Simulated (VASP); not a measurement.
**MgS: single point with PBEsol**

Crystal: MgS.

```
Mg S
1.0
     4.19800    0.00000    0.00000
     0.00000    5.93686    0.00000
     0.00000    0.00000    3.84352
Mg S
2 2
Direct
  0.00000 0.00666 0.00000
  0.50000 0.50666 0.50000
  0.50000 0.24334 0.00000
  0.00000 0.74334 0.50000
```

```
Program             : VASP 6.6.1
Task                : single point
Functional          : PBEsol
Potentials or basis : VASP PAW PBE potentials, release 64 (Mg, S)
Cutoff              : 600 eV
k mesh              : 6 × 4 × 6
Occupations         : gaussian, width 0.02 eV
Spin                : no spin polarisation
```

```json
{"Pressure": "-3.3 GPa", "Band gap on the k mesh": "2.63 eV"}
```

Stress tensor (GPa, compression positive):
```
-5.51  0.00  0.00
 0.00 -4.16  0.00
 0.00  0.00 -0.09
```

Levels at points of the mesh, in eV from the valence-band top:
```tsv
k point	band 4	band 5	band 6	band 7	band 8	band 9	band 10	band 11	band 12	band 13
(0.00, 0.00, 0.00)	-1.51	-0.78	-0.50	-0.42	0.00	2.63	3.35	5.51	6.86	7.48
(0.50, 0.00, 0.00)	-2.72	-1.81	-1.81	-0.27	-0.27	6.11	6.11	6.29	6.29	7.14
(0.00, 0.50, 0.00)	-2.12	-1.06	-1.06	-0.42	-0.42	4.35	4.35	6.22	6.22	7.46
(0.50, 0.50, 0.00)	-3.40	-0.72	-0.72	-0.26	-0.26	4.55	4.55	7.02	7.02	7.76
(0.00, 0.00, 0.50)	-2.68	-1.66	-1.66	-0.74	-0.74	5.63	5.63	6.06	6.06	7.06
(0.50, 0.00, 0.50)	-2.95	-1.37	-1.37	-1.35	-1.35	3.38	3.38	5.05	5.05	10.08
(0.00, 0.50, 0.50)	-3.25	-0.77	-0.77	-0.72	-0.72	4.30	4.30	6.90	6.90	6.90
(0.50, 0.50, 0.50)	-2.52	-2.03	-2.03	-1.58	-1.58	4.84	4.84	7.03	7.03	7.53
```

It took 53 s on 1 thread of Intel Xeon 8481C (shared host), peak memory 0.27 GiB.

Caveat: the stress differs along the axes, from -6 to -0 GPa; the PAW data sets were made with another functional, which shifts forces and pressure a little.
